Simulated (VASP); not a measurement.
# TaN (Pm) in VASP: notebook

Runs on TaN. Level: r2SCAN. Tasks: single point.

Program: VASP 6.6.1. These are calculated values, not measurements. Logs are shortened: lines on timing, memory, paths and dates and some standing lists are left out, and cuts for length are marked.

### Step 1. The cell of the first run

The structure is monoclinic, space group Pm (No. 6). Conventional cell: a = 2.919 Å, b = 2.883 Å, c = 2.938 Å, α = 90.00°, β = 119.35°, γ = 90.00°. Ta (site symmetry m) has 6 N at 2.22 to 2.23 Å and 8 Ta at 2.88 to 2.96 Å within 3.0 Å. Within 3.0 Å of N (site symmetry m) lie 6 Ta at 2.22 to 2.23 Å and 8 N at 2.88 to 2.96 Å.

### Step 2. Single point, r2SCAN (strain +0.0150 x Voigt [0, 0, 0, 0, 0, 1])

POSCAR reads:

```
TaN
1.0
    2.9379988584      0.0220349914      0.0000000000
   -1.4499165669      2.5333641520      0.0000000000
    0.0000000000      0.0000000000      2.8830000000
Ta N
1 1
Direct
    0.3333333333      0.6666666667      0.5000000000
    0.0000000000      0.0000000000      0.0000000000
```

INCAR.step1 reads:

```
SYSTEM = TaN
PREC = Accurate ; ENCUT = 520
ISMEAR = 0 ; SIGMA = 0.15
LREAL = .FALSE. ; LASPH = .TRUE.
NELM = 60 ; NBANDS = 15
GGA = PE ; ALGO = Normal
EDIFF = 1E-4 ; LWAVE = .TRUE.
LCHARG = .FALSE.
```

INCAR.step2 reads:

```
SYSTEM = TaN
PREC = Accurate ; ENCUT = 520
EDIFF = 1E-7 ; ISMEAR = 0
SIGMA = 0.15 ; LREAL = .FALSE.
LASPH = .TRUE. ; NELM = 60
ALGO = Normal ; ISIF = 2
LWAVE = .FALSE. ; LCHARG = .FALSE.
METAGGA = R2SCAN ; LMIXTAU = .TRUE.
NBANDS = 15 ; ISTART = 1
```

KPOINTS reads:

```
regular mesh
0
G
  18 18 16
  0 0 0
```

Potentials or basis: VASP PAW PBE potentials, release 64 (Ta_pv, N).

Run with:

```
$ cat potpaw_PBE.64/Ta_pv/POTCAR potpaw_PBE.64/N/POTCAR > POTCAR
$ cp INCAR.step1 INCAR
$ mpirun -np 1 vasp_std > vasp.out
$ cp INCAR.step2 INCAR
$ mpirun -np 1 vasp_std > vasp.out
```

OUTCAR:

```text
SYSTEM = TaN
   PREC = Accurate
   ENCUT = 520
   EDIFF = 1E-7
   ISMEAR = 0
   LREAL = .FALSE.
   LASPH = .TRUE.
   NELM = 60
   ISIF = 2
   METAGGA = R2SCAN
   ISTART = 1

 ion  position               nearest neighbor table
   1  0.333  0.667  0.500-   2 2.22   2 2.22   2 2.23   2 2.23   2 2.23   2 2.23
   2  0.000  0.000  0.000-   1 2.22   1 2.22   1 2.23   1 2.23   1 2.23   1 2.23

  Warning from LATTYP: Monoclinic adjustment (A1->A3, A2->A1, A3->A2)!
  LATTYP: Found a simple monoclinic cell.
 ALAT       =     2.9189367889
 B/A-ratio  =     0.9876883977
 C/A-ratio  =     1.0065587921
 COS(beta)  =    -0.4902045493

  Lattice vectors:

 A1 = (  -1.4499165669,   2.5333641520,   0.0000000000)
 A2 = (   0.0000000000,   0.0000000000,   2.8830000000)
 A3 = (   2.9379988584,   0.0220349914,   0.0000000000)

Analysis of symmetry for initial positions (statically):
=====================================================================
 Subroutine PRICEL returns:
 Original cell was already a primitive cell.

 Routine SETGRP: Setting up the symmetry group for a
 simple monoclinic supercell.

 Subroutine GETGRP returns: Found  2 space group operations
 (whereof  2 operations were pure point group operations)
 out of a pool of  4 trial point group operations.

The static configuration has the point symmetry C_1h.

Analysis of symmetry for dynamics (positions and initial velocities):
=====================================================================
 Subroutine PRICEL returns:
 Original cell was already a primitive cell.

 Routine SETGRP: Setting up the symmetry group for a
 simple monoclinic supercell.

 Subroutine GETGRP returns: Found  2 space group operations
 (whereof  2 operations were pure point group operations)
 out of a pool of  4 trial point group operations.

The dynamic configuration has the point symmetry C_1h.

 Subroutine INISYM returns: Found  2 space group operations
 (whereof  2 operations are pure point group operations),
 and found     1 'primitive' translations

----------------------------------------------------------------------------------------

                                     Primitive cell

  volume of cell :      21.5503

  direct lattice vectors                    reciprocal lattice vectors
     2.937998858  0.022034991  0.000000000     0.338912958  0.193969553  0.000000000
    -1.449916567  2.533364152  0.000000000    -0.002947837  0.393044909  0.000000000
     0.000000000  0.000000000  2.883000000     0.000000000  0.000000000  0.346860909

  length of vectors
[... 93 lines left out ...]
   NELECT =      16.0000    total number of electrons
   NUPDOWN=      -1.0000    fix difference up-down
   EMIN   =  10.00;   EMAX   =-10.00  energy-range for DOS
   EFERMI =   0.00;   METHOD = LEGACY
   ISMEAR =     0;   SIGMA  =   0.15  broadening in eV -4-tet -1-fermi 0-gaus
   EFERMI_NEDOS =   21; number of points for ismear=-14 and -15
   IALGO  =     38    algorithm
   IMIX   =      4    mixing-type and parameters
     AMIX     =   0.40;   BMIX     =  1.00
     AMIX_MAG =   1.60;   BMIX_MAG =  1.00
  volume/ion in A,a.u.               =      10.78        72.71
  Fermi-wavevector in a.u.,A,eV,Ry     =   1.482393  2.801317 29.898668  2.197490
  Thomas-Fermi vector in A             =   2.596185
   LORBIT       =      0    0 simple, 1 ext, 2 COOP (PROOUT), +10 PAW based schemes
   METAGGA = R2SCAN    functional components
   LHFCALC =     F    Hartree Fock is set to
   AEXX    =    0.0000 exact exchange contribution
   IVDW    =     0    specifies the selected vdW correction
   LEPSILON=     F    determine dielectric tensor
   LRPA    =     F    only Hartree local field effects (RPA)
 non-spin polarized calculation
 Gauss-broadening in eV      SIGMA  =   0.15
  energy-cutoff  :      520.00
  volume of cell :       21.55
 maximum number of plane-waves:       599
 NGX is ok and might be reduce to    24

 number of electron      16.0000000 magnetization

 Free energy of the ion-electron system (eV)
  ---------------------------------------------------
  ext. energy  EPLUGINS =         0.00000000
  ---------------------------------------------------
  free energy    TOTEN  =       -60.39228583 eV

  energy without entropy =      -60.39180909  energy(sigma->0) =      -60.39204746

 E-fermi :   8.1967     XC(G=0): -14.3483

 val. band max:        8.1755247132   @ k =  -0.0556   0.0556   0.4375
 cond. band min:       8.2459218913   @ k =   0.3333   0.3333   0.0000
 fundamental gap:      0.0703971781
 Fermi energy:         8.1966695641

 k-point     1 :       0.0000    0.0000    0.0000
  band No.  band energies     occupation
      1     -27.9214      2.00000
      2     -27.6783      2.00000
      3     -27.6442      2.00000
      4     -10.5899      2.00000
      5       3.2899      2.00000
      6       3.4836      2.00000
      7       3.8306      2.00000
      8       5.0720      2.00000
      9      10.7048      0.00000
     10      11.8697      0.00000
     11      12.0798      0.00000
     12      12.4167      0.00000
     13      12.4824      0.00000
     14      18.8261      0.00000
[... 401 lines left out ...]
      2     -27.8477      2.00000
      3     -27.7767      2.00000
      4      -9.4707      2.00000
      5       1.0373      2.00000
      6       3.7284      2.00000
      7       4.1810      2.00000
      8       4.9581      2.00000
      9      10.4172      0.00000
     10      11.8322      0.00000
     11      12.5385      0.00000
     12      13.6244      0.00000
     13      13.9843      0.00000
     14      18.8260      0.00000
     15      22.2981      0.00000

 [... further k-points ...]

------------------------ aborting loop because EDIFF is reached ----------------------------------------

  FORCE on cell =-STRESS in cart. coord.  units (eV):
  Direction    XX          YY          ZZ          XY          YZ          ZX
  --------------------------------------------------------------------------------------
  -------------------------------------------------------------------------------------
  Total        0.1476532      0.1568794      0.2787553     -0.4718547      0.0000000      0.0000000
  in kB       10.9773935     11.6633236     20.7242857    -35.0804184      0.0000000      0.0000000
  external PRESSURE =      14.4550009 kB  Pullay stress =       0.0000000 kB

 VOLUME and BASIS-vectors are now :
 -----------------------------------------------------------------------------
  energy-cutoff  :      520.00
  volume of cell :       21.55
      direct lattice vectors                 reciprocal lattice vectors
     2.937998858  0.022034991  0.000000000     0.338912958  0.193969553  0.000000000
    -1.449916567  2.533364152  0.000000000    -0.002947837  0.393044909  0.000000000
     0.000000000  0.000000000  2.883000000     0.000000000  0.000000000  0.346860909

 POSITION                                       TOTAL-FORCE (eV/Angst)
 -----------------------------------------------------------------------------------
      0.01272      1.69625      1.44150         0.021473     -0.001340      0.000000
      0.00000      0.00000      0.00000        -0.021473      0.001340      0.000000
 -----------------------------------------------------------------------------------
    total drift:                                0.000026     -0.000015      0.000000

  FREE ENERGIE OF THE ION-ELECTRON SYSTEM (eV)
  ---------------------------------------------------
  free  energy   TOTEN  =       -60.3922858273 eV

  energy  without entropy=      -60.3918090899  energy(sigma->0) =      -60.39204746
```

OUTCAR.step1:

```text
SYSTEM = TaN
   PREC = Accurate
   ENCUT = 520
   ISMEAR = 0
   LREAL = .FALSE.
   LASPH = .TRUE.
[... 658 lines left out ...]
      0.01272      1.69625      1.44150         0.030317     -0.001542      0.000000
      0.00000      0.00000      0.00000        -0.030317      0.001542      0.000000
 -----------------------------------------------------------------------------------
    total drift:                                0.000147     -0.000017      0.000000

  FREE ENERGIE OF THE ION-ELECTRON SYSTEM (eV)
  ---------------------------------------------------
  free  energy   TOTEN  =       -22.4371293156 eV

  energy  without entropy=      -22.4365572270  energy(sigma->0) =      -22.43684327
```

OSZICAR.step1:

```text
N       E                     dE             d eps       ncg     rms          rms(c)
DAV:   1     0.912482062623E+02    0.91248E+02   -0.87624E+03 44312   0.113E+03
DAV:   2    -0.221065884087E+02   -0.11335E+03   -0.10671E+03 53387   0.306E+02
DAV:   3    -0.249646648515E+02   -0.28581E+01   -0.28444E+01 50937   0.453E+01
DAV:   4    -0.249765246656E+02   -0.11860E-01   -0.11856E-01 57062   0.315E+00
DAV:   5    -0.249765966598E+02   -0.71994E-04   -0.71991E-04 51833   0.230E-01    0.235E+01
DAV:   6    -0.225201354460E+02    0.24565E+01   -0.40419E+00 57930   0.237E+01    0.989E+00
DAV:   7    -0.224651837096E+02    0.54952E-01   -0.59352E-01 49082   0.617E+00    0.697E+00
DAV:   8    -0.224458524961E+02    0.19331E-01   -0.15814E-01 55788   0.339E+00    0.169E+00
DAV:   9    -0.224371322052E+02    0.87203E-02   -0.17435E-02 49495   0.111E+00    0.178E-01
DAV:  10    -0.224371987910E+02   -0.66586E-04   -0.12380E-03 54304   0.390E-01    0.975E-02
DAV:  11    -0.224371293156E+02    0.69475E-04   -0.83813E-05 30473   0.987E-02
   1 F= -.22437129E+02 E0= -.22436843E+02  d E =-.572089E-03
```

Wall time 19 min (1 thread of Intel Xeon Platinum 8259CL at 2.50GHz (Skylake/Cascade Lake), shared host); peak memory 0.56 GiB.

What came out:

| Property | Result |
| --- | --- |
| Free energy | -60.3923 eV |
| Pressure | 1.4 GPa |
| Largest force | 0.022 eV/Å |
| Band gap on the k mesh | zero (bands 8 and 9 overlap by 0.35 eV) |

Forces in eV/Å, atoms in the order of the input:
```
Ta   0.021 -0.001  0.000
N   -0.021  0.001  0.000
```

Caveat: the cell differs from its parent crystal (strain +0.0150 x Voigt [0, 0, 0, 0, 0, 1]); the PAW data sets were made with another functional, which shifts forces and pressure a little; spin-orbit coupling is left out, which moves the levels of the heavy elements.

### Step 3. Single point, r2SCAN (strain +0.0375 x Voigt [0, 0, 0, 0, 0, 1])

POSCAR reads:

```
TaN
1.0
    2.9379988584      0.0550874786      0.0000000000
   -1.4212922733      2.5168379084      0.0000000000
    0.0000000000      0.0000000000      2.8830000000
Ta N
1 1
Direct
    0.3333333333      0.6666666667      0.5000000000
    0.0000000000      0.0000000000      0.0000000000
```

INCAR.step1 reads:

```
ALGO = Normal ; EDIFF = 1E-4
ENCUT = 520 ; GGA = PE
ISMEAR = 0 ; LASPH = T
LCHARG = F ; LREAL = F
LWAVE = T ; NBANDS = 15
NELM = 80 ; PREC = Accurate
SIGMA = 0.15
```

INCAR.step2 reads:

```
ALGO = Normal ; EDIFF = 1E-6
ENCUT = 520 ; ISIF = 2
ISMEAR = 0 ; ISTART = 1
LASPH = T ; LCHARG = F
LMIXTAU = T ; LREAL = F
LWAVE = F ; METAGGA = R2SCAN
NBANDS = 15 ; NELM = 80
PREC = Accurate ; SIGMA = 0.15
```

KPOINTS reads:

```
k-points
0
Gamma
  18 18 16
```

Potentials or basis: VASP PAW PBE potentials, release 64 (Ta_pv, N).

Run with:

```
$ cat potpaw_PBE.64/Ta_pv/POTCAR potpaw_PBE.64/N/POTCAR > POTCAR
$ cp INCAR.step1 INCAR
$ mpirun -np 1 vasp_std > vasp.out
$ cp INCAR.step2 INCAR
$ mpirun -np 1 vasp_std > vasp.out
```

OUTCAR:

```text
EDIFF = 1E-6
   ENCUT = 520
   ISIF = 2
   ISMEAR = 0
   ISTART = 1
   LASPH = T
   LREAL = F
   METAGGA = R2SCAN
   NELM = 80
   PREC = Accurate

 ion  position               nearest neighbor table
   1  0.333  0.667  0.500-   2 2.21   2 2.21   2 2.23   2 2.23   2 2.25   2 2.25
   2  0.000  0.000  0.000-   1 2.21   1 2.21   1 2.23   1 2.23   1 2.25   1 2.25

  Warning from LATTYP: Monoclinic adjustment (A1->A3, A2->A1, A3->A2)!
  LATTYP: Found a simple monoclinic cell.
 ALAT       =     2.8904229419
 B/A-ratio  =     0.9974318838
[... 626 lines left out ...]

  FORCE on cell =-STRESS in cart. coord.  units (eV):
  Direction    XX          YY          ZZ          XY          YZ          ZX
  --------------------------------------------------------------------------------------
  -------------------------------------------------------------------------------------
  Total        0.1846159      0.2340137      0.2897037     -1.2144995      0.0000000      0.0000000
  in kB       13.7294743     17.4030758     21.5446175    -90.3196205      0.0000000      0.0000000
  external PRESSURE =      17.5590559 kB  Pullay stress =       0.0000000 kB

 VOLUME and BASIS-vectors are now :
 -----------------------------------------------------------------------------
  energy-cutoff  :      520.00
  volume of cell :       21.54
      direct lattice vectors                 reciprocal lattice vectors
     2.937998858  0.055087479  0.000000000     0.336801547  0.190196371  0.000000000
    -1.421292273  2.516837908  0.000000000    -0.007371769  0.393161021  0.000000000
     0.000000000  0.000000000  2.883000000     0.000000000  0.000000000  0.346860909

 POSITION                                       TOTAL-FORCE (eV/Angst)
 -----------------------------------------------------------------------------------
      0.03180      1.69625      1.44150         0.054787     -0.009359      0.000000
      0.00000      0.00000      0.00000        -0.054787      0.009359      0.000000
 -----------------------------------------------------------------------------------
    total drift:                               -0.000436      0.000215      0.000000

  FREE ENERGIE OF THE ION-ELECTRON SYSTEM (eV)
  ---------------------------------------------------
  free  energy   TOTEN  =       -60.3733178843 eV

  energy  without entropy=      -60.3728775179  energy(sigma->0) =      -60.37309770
```

OUTCAR.step1:

```text
EDIFF = 1E-4
   ENCUT = 520
   GGA = PE
   ISMEAR = 0
   LASPH = T
[... 657 lines left out ...]
 -----------------------------------------------------------------------------------
      0.03180      1.69625      1.44150         0.077232     -0.010381      0.000000
      0.00000      0.00000      0.00000        -0.077232      0.010381      0.000000
 -----------------------------------------------------------------------------------
    total drift:                                0.000015      0.000152      0.000000

  FREE ENERGIE OF THE ION-ELECTRON SYSTEM (eV)
  ---------------------------------------------------
  free  energy   TOTEN  =       -22.4186567533 eV

  energy  without entropy=      -22.4180960662  energy(sigma->0) =      -22.41837641
```

OSZICAR.step1:

```text
N       E                     dE             d eps       ncg     rms          rms(c)
DAV:   1     0.908673363591E+02    0.90867E+02   -0.87715E+03 44320   0.113E+03
DAV:   2    -0.221144664635E+02   -0.11298E+03   -0.10634E+03 53590   0.306E+02
DAV:   3    -0.249458797521E+02   -0.28314E+01   -0.28177E+01 50440   0.451E+01
DAV:   4    -0.249576734464E+02   -0.11794E-01   -0.11790E-01 57615   0.315E+00
DAV:   5    -0.249577455917E+02   -0.72145E-04   -0.72140E-04 51357   0.230E-01    0.236E+01
DAV:   6    -0.225017943503E+02    0.24560E+01   -0.40351E+00 57796   0.237E+01    0.990E+00
DAV:   7    -0.224466642001E+02    0.55130E-01   -0.59372E-01 49369   0.618E+00    0.698E+00
DAV:   8    -0.224274209641E+02    0.19243E-01   -0.15878E-01 55445   0.339E+00    0.169E+00
DAV:   9    -0.224186574816E+02    0.87635E-02   -0.17385E-02 49544   0.111E+00    0.180E-01
DAV:  10    -0.224187261801E+02   -0.68699E-04   -0.12505E-03 54276   0.391E-01    0.974E-02
DAV:  11    -0.224186567533E+02    0.69427E-04   -0.84089E-05 30773   0.990E-02
   1 F= -.22418657E+02 E0= -.22418376E+02  d E =-.560687E-03
```

Wall time 17 min (1 thread of Intel Xeon Platinum 8259CL at 2.50GHz (Skylake/Cascade Lake), shared host); peak memory 0.56 GiB.

What came out:

```yaml
Free_energy: -60.3733 eV
Pressure: 1.8 GPa
Largest_force: 0.056 eV/Å
Band_gap_on_the_k_mesh: zero (bands 8 and 9 overlap by 0.11 eV)
```

Forces on the atoms (eV/Å):
```
Ta   0.055 -0.009  0.000
N   -0.055  0.009  0.000
```

Levels at points of the mesh, in eV from the Fermi level:
```
           k point  band 6  band 7  band 8  band 9  band 10  band 11
(0.00, 0.00, 0.00)   -4.59   -4.30   -3.12    2.52     3.54     4.06
(0.50, 0.00, 0.00)   -5.42   -3.65   -3.21    3.45     4.22     5.46
(0.00, 0.50, 0.00)   -5.42   -3.58   -3.37    3.26     4.12     5.53
(0.50, 0.50, 0.00)   -5.43   -3.54   -3.50    3.07     4.11     5.52
(0.00, 0.00, 0.50)   -4.01   -3.85   -0.45    0.37     2.42     3.45
(0.50, 0.00, 0.50)   -6.40   -5.66   -0.70    4.56     5.40     6.09
(0.00, 0.50, 0.50)   -6.43   -5.90   -0.48    4.50     5.38     6.25
(0.50, 0.50, 0.50)   -6.45   -6.14   -0.26    4.44     5.59     6.26
```

Caveat: the cell differs from its parent crystal (strain +0.0375 x Voigt [0, 0, 0, 0, 0, 1]); the PAW data sets were made with another functional, which shifts forces and pressure a little; spin-orbit coupling is left out, which moves the levels of the heavy elements.

### Step 4. Single point, r2SCAN (strain +0.0225 x Voigt [0, 0, 0, 0, 0, 1])

POSCAR reads:

```
TaN
1.0
    2.9379988584      0.0330524872      0.0000000000
   -1.4403751357      2.5278554041      0.0000000000
    0.0000000000      0.0000000000      2.8830000000
Ta N
1 1
Direct
    0.3333333333      0.6666666667      0.5000000000
    0.0000000000      0.0000000000      0.0000000000
```

INCAR.step1 reads:

```
SYSTEM = TaN
PREC = Accurate
ENCUT = 520
ISMEAR = 0
SIGMA = 0.15
LREAL = .FALSE.
LASPH = .TRUE.
NELM = 80
NBANDS = 15
GGA = PE
ALGO = Normal
EDIFF = 1E-4
LWAVE = .TRUE.
LCHARG = .FALSE.
```

INCAR.step2 reads:

```
SYSTEM = TaN
PREC = Accurate
ENCUT = 520
EDIFF = 1E-6
ISMEAR = 0
SIGMA = 0.15
LREAL = .FALSE.
LASPH = .TRUE.
NELM = 80
ALGO = Normal
ISIF = 2
LWAVE = .FALSE.
LCHARG = .FALSE.
METAGGA = R2SCAN
LMIXTAU = .TRUE.
NBANDS = 15
ISTART = 1
```

KPOINTS reads:

```
Automatic mesh
0
G
  18 18 16
  0 0 0
```

Run with:

```
$ cat potpaw_PBE.64/Ta_pv/POTCAR potpaw_PBE.64/N/POTCAR > POTCAR
$ cp INCAR.step1 INCAR
$ mpirun -np 1 vasp_std > vasp.out
$ cp INCAR.step2 INCAR
$ mpirun -np 1 vasp_std > vasp.out
```

Wall time 17 min (1 thread of Intel Xeon Platinum 8259CL at 2.50GHz (Skylake/Cascade Lake), shared host); peak memory 0.56 GiB.

It converged, with:

```yaml
Free_energy: -60.3878 eV
Pressure: 1.5 GPa
Largest_force: 0.033 eV/Å
Band_gap_on_the_k_mesh: zero (bands 8 and 9 overlap by 0.27 eV)
```

Forces in eV/Å, atoms in the order of the input:
```
Ta   0.033 -0.003  0.000
N   -0.033  0.003  0.000
```

Stress tensor (GPa, compression positive):
```
 1.15 -5.32  0.00
-5.32  1.29  0.00
 0.00  0.00  2.06
```

Levels at points of the mesh, in eV from the Fermi level:
| k point | band 6 | band 7 | band 8 | band 9 | band 10 | band 11 |
| --- | --- | --- | --- | --- | --- | --- |
| (0.00, 0.00, 0.00) | -4.67 | -4.35 | -3.12 | 2.51 | 3.63 | 3.94 |
| (0.50, 0.00, 0.00) | -5.43 | -3.63 | -3.29 | 3.36 | 4.20 | 5.45 |
| (0.00, 0.50, 0.00) | -5.43 | -3.59 | -3.38 | 3.25 | 4.15 | 5.49 |
| (0.50, 0.50, 0.00) | -5.43 | -3.55 | -3.48 | 3.13 | 4.13 | 5.52 |
| (0.00, 0.00, 0.50) | -3.99 | -3.90 | -0.30 | 0.19 | 2.41 | 3.52 |
| (0.50, 0.00, 0.50) | -6.42 | -5.77 | -0.62 | 4.53 | 5.44 | 6.09 |
| (0.00, 0.50, 0.50) | -6.44 | -5.92 | -0.49 | 4.49 | 5.45 | 6.17 |
| (0.50, 0.50, 0.50) | -6.45 | -6.06 | -0.36 | 4.46 | 5.56 | 6.19 |

Caveat: the cell differs from its parent crystal (strain +0.0225 x Voigt [0, 0, 0, 0, 0, 1]); the PAW data sets were made with another functional, which shifts forces and pressure a little; spin-orbit coupling is left out, which moves the levels of the heavy elements.

(Part 1 of 2 ends here.)

The gap in the log of VASP goes by the Fermi energy; the results here count the filled bands.